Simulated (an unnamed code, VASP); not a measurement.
# Two plane-wave programs on KI

POSCAR

```
KI
1.0
   -0.0373921993      3.5442842980      3.5442842980
    3.5442842980     -0.0373921993      3.5442842980
    3.5068920986      3.5068920986      0.0000000000
K I
1 1
Direct
    0.0000000000      0.0000000000      0.0000000000
    0.5000000000      0.5000000000      0.5000000000
```

File INCAR.step1:

```
PREC     = Accurate       # precision mode
ENCUT    = 520            # plane-wave cutoff, eV
ISMEAR   = 0              # smearing method
SIGMA    = 0.01           # smearing width, eV
LREAL    = F              # projectors in reciprocal space
LASPH    = T              # aspherical terms in the spheres
NELM     = 80             # most SCF steps
NBANDS   = 15             # bands
GGA      = PE             # functional
ALGO     = Normal         # electronic algorithm
EDIFF    = 1E-4           # SCF threshold, eV
LWAVE    = T              # write WAVECAR
LCHARG   = F              # write CHGCAR
```

The input INCAR.step2:

```
PREC     = Accurate       # precision mode
ENCUT    = 520            # plane-wave cutoff, eV
EDIFF    = 1E-6           # SCF threshold, eV
ISMEAR   = 0              # smearing method
SIGMA    = 0.01           # smearing width, eV
LREAL    = F              # projectors in reciprocal space
LASPH    = T              # aspherical terms in the spheres
NELM     = 80             # most SCF steps
ALGO     = Normal         # electronic algorithm
ISIF     = 2              # what is computed and relaxed
LWAVE    = F              # write WAVECAR
LCHARG   = F              # write CHGCAR
METAGGA  = R2SCAN         # meta-GGA
LMIXTAU  = T            
NBANDS   = 15             # bands
ISTART   = 1
```

The input KPOINTS:

```
regular mesh
0
Gamma
  6 6 6
```

Input for the unnamed code:

```yaml
crystal:
  lattice:
    - [-0.0373921993, 3.544284298, 3.544284298]
    - [3.544284298, -0.0373921993, 3.544284298]
    - [3.5068920986, 3.5068920986, 0.0]
  atoms:
    - { symbol: K, position: [0.0, 0.0, 0.0] }
    - { symbol: I, position: [0.5, 0.5, 0.5] }
kpoints:
  mp_grid: { grid: [6, 6, 6] }
  band_path:
    path:
      - [0.0, 0.0, 0.0]
      - [0.5, 0.0, 0.5]
      - [0.625, 0.25, 0.625]
      - [0.375, 0.375, 0.75]
      - [0.5, 0.5, 0.5]
      - [0.5, 0.25, 0.75]
    npoints: 1
hamiltonian:
  xc: r2scan
scf:
  occupations: { method: fixed }
  n_extra_bands: 4
output:
  forces: true
  stress: true
  eigenvalues: true
```

Change from the starting cell: shear_xy strain -2.1%.

Alike in both runs: task single point; functional r2SCAN; k mesh 6 × 6 × 6; no spin polarisation.

|  | VASP | unnamed code |
| --- | --- | --- |
| version | VASP 6.6.1 | unnamed code |
| potentials or method | VASP PAW PBE potentials, release 64 (K_sv, I) | plane waves, PAW |
| plane-wave cutoff (eV) | 520 | 500 |
| occupations | gaussian, width 0.01 eV | fixed |
| valence electrons in the cell | 16 | 26 |

|  | VASP | unnamed code | unnamed code less VASP |
| --- | --- | --- | --- |
| gap on the k mesh at the Fermi level (eV) | 4.55 | 4.56 | +0.003 |
| pressure (GPa) | 0.0 | 0.0 | 0.00 |
| traceless stress, the component that is largest in VASP (GPa) | 0.08 | 0.08 | +0.001 |

VASP's potentials were made for PBE, not for r2SCAN. VASP's potentials hold 16 valence electrons a cell and the unnamed code's 26, so a difference there can come from the potentials and not from the codes.

Neither program's run includes spin-orbit coupling.
